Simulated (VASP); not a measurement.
# MnS (F-43m) in VASP: notebook

The runs below take MnS through single point, relaxation of cell and atoms, with LDA.

Program: VASP 6.6.1. These are calculated values, not measurements. Logs are shortened: lines on timing, memory, paths and dates and some standing lists are left out, and cuts for length are marked.

### Step 1. The cell of the first run

The structure is cubic, space group F-43m (No. 216). Conventional cell: a = 4.836 Å, b = 4.836 Å, c = 4.836 Å, α = 90.00°, β = 90.00°, γ = 90.00°. Within 2.8 Å of Mn (site symmetry -43m) lie 4 S at 2.09 Å. S (site symmetry -43m) has 4 Mn at 2.09 Å within 2.8 Å.

### Step 2. Single point, LDA (volume scaled by 0.98)

Input file INCAR:

```
SYSTEM = MnS
PREC = Accurate
ENCUT = 520
EDIFF = 1E-6
ISMEAR = 0
SIGMA = 0.2
LREAL = .False.
LASPH = .True.
NELM = 100
ALGO = Normal
ISIF = 2
LWAVE = .False.
LCHARG = .True.
LELF = .True.
LVHAR = .True.
NBANDS = 16
```

Input file KPOINTS:

```
regular mesh
0
Gamma
  14 14 14
  0 0 0
```

Input file POSCAR:

```
MnS
1.0
    0.0000000000      2.4181454520      2.4181454520
    2.4181454520      0.0000000000      2.4181454520
    2.4181454520      2.4181454520      0.0000000000
Mn S
1 1
Direct
    0.0000000000      0.0000000000      0.0000000000
    0.7500000000      0.7500000000      0.7500000000
```

Potentials or basis: VASP PAW LDA potentials, release 64 (Mn_pv, S).

The run is started by

```
$ cat potpaw_LDA.64/Mn_pv/POTCAR potpaw_LDA.64/S/POTCAR > POTCAR
$ mpirun -np 1 vasp_std > vasp.out
```

OUTCAR:

```text
SYSTEM = MnS
   PREC = Accurate
   ENCUT = 520
   EDIFF = 1E-6
   ISMEAR = 0
   LREAL = .False.
   LASPH = .True.
   NELM = 100
   ISIF = 2

 ion  position               nearest neighbor table
   1  0.000  0.000  0.000-   2 2.09   2 2.09   2 2.09   2 2.09
   2  0.750  0.750  0.750-   1 2.09   1 2.09   1 2.09   1 2.09

  LATTYP: Found a face centered cubic cell.
 ALAT       =     4.8362909040

  Lattice vectors:

 A1 = (   0.0000000000,   2.4181454520,   2.4181454520)
 A2 = (   2.4181454520,   0.0000000000,   2.4181454520)
 A3 = (   2.4181454520,   2.4181454520,   0.0000000000)

Analysis of symmetry for initial positions (statically):
=====================================================================
 Subroutine PRICEL returns:
 Original cell was already a primitive cell.

 Routine SETGRP: Setting up the symmetry group for a
 face centered cubic supercell.

 Subroutine GETGRP returns: Found 24 space group operations
 (whereof 24 operations were pure point group operations)
 out of a pool of 48 trial point group operations.

The static configuration has the point symmetry T_d .

Analysis of symmetry for dynamics (positions and initial velocities):
=====================================================================
 Subroutine PRICEL returns:
 Original cell was already a primitive cell.

 Routine SETGRP: Setting up the symmetry group for a
 face centered cubic supercell.

 Subroutine GETGRP returns: Found 24 space group operations
 (whereof 24 operations were pure point group operations)
 out of a pool of 48 trial point group operations.

The dynamic configuration has the point symmetry T_d .

 Subroutine INISYM returns: Found 24 space group operations
 (whereof 24 operations are pure point group operations),
 and found     1 'primitive' translations

----------------------------------------------------------------------------------------

                                     Primitive cell

  volume of cell :      28.2799

  direct lattice vectors                    reciprocal lattice vectors
     0.000000000  2.418145452  2.418145452    -0.206770027  0.206770027  0.206770027
     2.418145452  0.000000000  2.418145452     0.206770027 -0.206770027  0.206770027
     2.418145452  2.418145452  0.000000000     0.206770027  0.206770027 -0.206770027

  length of vectors
     3.419774094  3.419774094  3.419774094     0.358136192  0.358136192  0.358136192

  position of ions in fractional coordinates (direct lattice)
     0.000000000  0.000000000  0.000000000
     0.750000000  0.750000000  0.750000000

  ion indices of the primitive-cell ions
   primitive index   ion index
                 1           1
                 2           2

----------------------------------------------------------------------------------------

 KPOINTS: regular mesh

Automatic generation of k-mesh.
 Grid dimensions read from file:
 generate k-points for:   14   14   14

 Generating k-lattice:

  Cartesian coordinates                     Fractional coordinates (reciprocal lattice)
    -0.014769288  0.014769288  0.014769288     0.071428571  0.000000000  0.000000000
     0.014769288 -0.014769288  0.014769288     0.000000000  0.071428571  0.000000000
     0.014769288  0.014769288 -0.014769288     0.000000000  0.000000000  0.071428571

  Length of vectors
     0.025581157  0.025581157  0.025581157

  Shift w.r.t. Gamma in fractional coordinates (k-lattice)
     0.000000000  0.000000000  0.000000000

 Subroutine IBZKPT returns following result:
 ===========================================

 Found    104 irreducible k-points:

 Following reciprocal coordinates:
            Coordinates               Weight
  0.000000  0.000000  0.000000      1.000000
  0.071429  0.000000  0.000000      8.000000
  0.142857  0.000000  0.000000      8.000000
  0.214286  0.000000  0.000000      8.000000
  0.285714  0.000000  0.000000      8.000000
  0.357143  0.000000  0.000000      8.000000
[... 16 lines left out ...]
  0.214286  0.142857  0.000000     24.000000
  0.285714  0.142857  0.000000     24.000000
 [... further k-points ...]
   k-points           NKPTS =    104   k-points in BZ     NKDIM =    104   number of bands    NBANDS=     16
   number of dos      NEDOS =    301   number of ions     NIONS =      2
   total plane-waves  NPLWV =  21952
   dimension x,y,z NGX =    28 NGY =   28 NGZ =   28
   dimension x,y,z NGXF=    56 NGYF=   56 NGZF=   56
   ions per type =               1   1
   NGX,Y,Z   is equivalent  to a cutoff of  13.61, 13.61, 13.61 a.u.
   NGXF,Y,Z  is equivalent  to a cutoff of  27.22, 27.22, 27.22 a.u.
 SYSTEM =  MnS
   PREC   = accura    normal or accurate (medium, high low for compatibility)
   ISTART =      0    job   : 0-new  1-cont  2-samecut
   ICHARG =      2    charge: 1-file 2-atom 10-const
   ISPIN  =      1    spin polarized calculation?
   LNONCOLLINEAR =      F non collinear calculations
   LSORBIT =      F    spin-orbit coupling
   LASPH  =      T    aspherical Exc in radial PAW
   ENCUT  =  520.0 eV  38.22 Ry    6.18 a.u.   6.36  6.36  6.36*2*pi/ulx,y,z
   NELM   =    100;   NELMIN=  2; NELMDL= -5     # of ELM steps
   EDIFF  = 0.1E-05   stopping-criterion for ELM
   LREAL  =      F    real-space projection
   EDIFFG = 0.1E-04   stopping-criterion for IOM
   NSW    =      0    number of steps for IOM
   IBRION =     -1    ionic relax: 0-MD 1-quasi-New 2-CG
   NFREE  =      0    steps in history (QN), initial steepest desc. (CG)
   ISIF   =      2    stress and relaxation
   ISYM   =      2    0-nonsym 1-usesym 2-fastsym
   POTIM  = 0.5000    time-step for ionic-motion
   TEBEG  =    0.0;   TEEND  =   0.0 temperature during run
   PSTRESS=    0.0 pullay stress
   NELECT =      19.0000    total number of electrons
   NUPDOWN=      -1.0000    fix difference up-down
   EMIN   =  10.00;   EMAX   =-10.00  energy-range for DOS
   EFERMI =   0.00;   METHOD = LEGACY
   ISMEAR =     0;   SIGMA  =   0.20  broadening in eV -4-tet -1-fermi 0-gaus
   EFERMI_NEDOS =   21; number of points for ismear=-14 and -15
   IALGO  =     38    algorithm
   IMIX   =      4    mixing-type and parameters
     AMIX     =   0.40;   BMIX     =  1.00
     AMIX_MAG =   1.60;   BMIX_MAG =  1.00
  volume/ion in A,a.u.               =      14.14        95.42
  Fermi-wavevector in a.u.,A,eV,Ry     =   1.433839  2.709562 27.972126  2.055893
  Thomas-Fermi vector in A             =   2.553313
   LORBIT       =      0    0 simple, 1 ext, 2 COOP (PROOUT), +10 PAW based schemes
   GGA     = CA    functional components
   LHFCALC =     F    Hartree Fock is set to
   AEXX    =    0.0000 exact exchange contribution
   IVDW    =     0    specifies the selected vdW correction
   LEPSILON=     F    determine dielectric tensor
   LRPA    =     F    only Hartree local field effects (RPA)
 non-spin polarized calculation
 Gauss-broadening in eV      SIGMA  =   0.20
  energy-cutoff  :      520.00
  volume of cell :       28.28
 maximum number of plane-waves:       778
 NGX is ok and might be reduce to    28
   NGX = 13   NGY = 13   NGZ = 13

 number of electron      19.0000011 magnetization

 Free energy of the ion-electron system (eV)
  ---------------------------------------------------
  ext. energy  EPLUGINS =         0.00000000
  ---------------------------------------------------
  free energy    TOTEN  =       -15.60676310 eV

  energy without entropy =      -15.56209587  energy(sigma->0) =      -15.58442949

 E-fermi :   8.0195     XC(G=0): -11.8913

 val. band max:        8.0061122168   @ k =  -0.2857   0.2143   0.0714
 cond. band min:       8.0485651753   @ k =  -0.3571   0.0714   0.0000
 fundamental gap:      0.0424529585
 Fermi energy:         8.0195351306

 k-point     1 :       0.0000    0.0000    0.0000
  band No.  band energies     occupation
      1     -39.2707      2.00000
      2     -39.2707      2.00000
      3     -39.2707      2.00000
      4      -7.5270      2.00000
      5       3.0975      2.00000
      6       3.0975      2.00000
[... 8 lines left out ...]
     15      16.1946      0.00000
     16      16.1946      0.00000

 k-point     2 :       0.0714    0.0000    0.0000
  band No.  band energies     occupation
      1     -39.2726      2.00000
      2     -39.2710      2.00000
      3     -39.2710      2.00000
      4      -7.4664      2.00000
      5       2.9894      2.00000
      6       3.1193      2.00000
[... 8 lines left out ...]
     15      16.3198      0.00000
     16      16.3198      0.00000

 k-point     3 :       0.1429    0.0000    0.0000
  band No.  band energies     occupation
      1     -39.2778      2.00000
      2     -39.2718      2.00000
      3     -39.2718      2.00000
      4      -7.2916      2.00000
      5       2.6975      2.00000
      6       3.1782      2.00000
[... 8 lines left out ...]
     15      16.6301      0.00000
     16      16.6301      0.00000

 k-point     4 :       0.2143    0.0000    0.0000
  band No.  band energies     occupation
      1     -39.2853      2.00000
      2     -39.2729      2.00000
      3     -39.2729      2.00000
      4      -7.0242      2.00000
      5       2.2964      2.00000
      6       3.2569      2.00000
[... 8 lines left out ...]
     15      16.9491      0.00000
     16      16.9491      0.00000
[... 324 lines left out ...]
 k-point    22 :       0.1429    0.1429    0.0000
  band No.  band energies     occupation
      1     -39.2778      2.00000
      2     -39.2733      2.00000
      3     -39.2733      2.00000
      4      -7.2130      2.00000
      5       2.6131      2.00000
      6       3.1993      2.00000
[... 8 lines left out ...]
     15      17.2048      0.00000
     16      17.2048      0.00000

 k-point    23 :       0.2143    0.1429    0.0000
  band No.  band energies     occupation
      1     -39.2827      2.00000
      2     -39.2747      2.00000
      3     -39.2744      2.00000
      4      -7.0142      2.00000
      5       2.3498      2.00000
      6       3.2534      2.00000
[... 8 lines left out ...]
     15      17.3737      0.00000
     16      17.6449      0.00000

 k-point    24 :       0.2857    0.1429    0.0000
  band No.  band energies     occupation
      1     -39.2894      2.00000
      2     -39.2760      2.00000
      3     -39.2757      2.00000
      4      -6.7398      2.00000
      5       2.0324      2.00000
      6       3.2871      2.00000
[... 8 lines left out ...]
     15      17.1472      0.00000
     16      17.9261      0.00000

 [... further k-points ...]
[... 5 lines left out ...]
  --------------------------------------------------------------------------------------
  -------------------------------------------------------------------------------------
  Total        0.6574756      0.6574756      0.6574756      0.0000000      0.0000000     -0.0000000
  in kB       37.2488607     37.2488607     37.2488607      0.0000000      0.0000000     -0.0000000
  external PRESSURE =      37.2488607 kB  Pullay stress =       0.0000000 kB

 VOLUME and BASIS-vectors are now :
 -----------------------------------------------------------------------------
  energy-cutoff  :      520.00
  volume of cell :       28.28
      direct lattice vectors                 reciprocal lattice vectors
     0.000000000  2.418145452  2.418145452    -0.206770027  0.206770027  0.206770027
     2.418145452  0.000000000  2.418145452     0.206770027 -0.206770027  0.206770027
     2.418145452  2.418145452  0.000000000     0.206770027  0.206770027 -0.206770027

 POSITION                                       TOTAL-FORCE (eV/Angst)
 -----------------------------------------------------------------------------------
      0.00000      0.00000      0.00000        -0.000000     -0.000000     -0.000000
      3.62722      3.62722      3.62722         0.000000      0.000000      0.000000
 -----------------------------------------------------------------------------------
    total drift:                               -0.000001     -0.000001     -0.000001

  FREE ENERGIE OF THE ION-ELECTRON SYSTEM (eV)
  ---------------------------------------------------
  free  energy   TOTEN  =       -15.6067631018 eV

  energy  without entropy=      -15.5620958725  energy(sigma->0) =      -15.58442949
```

Run time: 31 s. Hardware: 1 thread of Intel Xeon Platinum 8488C (Sapphire Rapids), shared host; peak memory 0.17 GiB.

Results:

```
Free energy : -15.6068 eV
Pressure    : 3.7 GPa
```

Caveat: the run has no spin polarisation; semilocal functionals often make such compounds metallic where correlation or magnetic order opens a gap, which also shifts bond lengths.

[end of part 1 of 3]
